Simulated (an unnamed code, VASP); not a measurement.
## One calculation of Zn, two programs

```
Zn
1.0
     2.61436    0.00000    0.00000
    -1.30718    2.26410    0.00000
     0.00000    0.00000    4.87316
Zn
2
Direct
  0.33333 0.66667 0.25000
  0.66667 0.33333 0.75000
```

Alike in both runs: task relaxation of cell and atoms; functional LDA; k mesh 15 × 15 × 8; occupations gaussian, width 0.1 eV; no spin polarisation.

|  | VASP | unnamed code |
| --- | --- | --- |
| version | VASP 6.6.1 | unnamed code |
| potentials or method | VASP PAW LDA potentials, release 64 (Zn), cutoff 600 eV | scalar-relativistic, plane waves, PAW |
| valence electrons in the cell | 24 | 24 |

VASP gave:

```
gap on the k mesh at the Fermi level, each at its own relaxed structure (eV) : none
relaxed volume (Å³/atom)                                                     : 13.76
relaxed cell length with the largest relative difference (Å)                 : 2.555
```

Problem. Estimate the unnamed code's values.

Solution. gap on the k mesh at the Fermi level, each at its own relaxed structure (eV): none; relaxed volume (Å³/atom): 13.68; relaxed cell length with the largest relative difference (Å): 2.549.

LDA's correlation is that of Perdew and Zunger in VASP and of Perdew and Wang (1992) in the unnamed code. A gap of «none» marks a metal or a gap that the smearing closes.

Cost of the runs:

- unnamed code: 5.5 s of wall time on 4 threads of an Arm Neoverse V2, started by `dft run input.yaml --threads 4 --pin off --max-ram 10240MiB --backend cpu --events-out ev --progress --plain --runs-dir out`.

Each time is that of a single run on a shared host, so it is rough. The unnamed code's time covers its whole relaxation, of 6 steps. The unnamed code was a development build. These times show the scale of the cost.
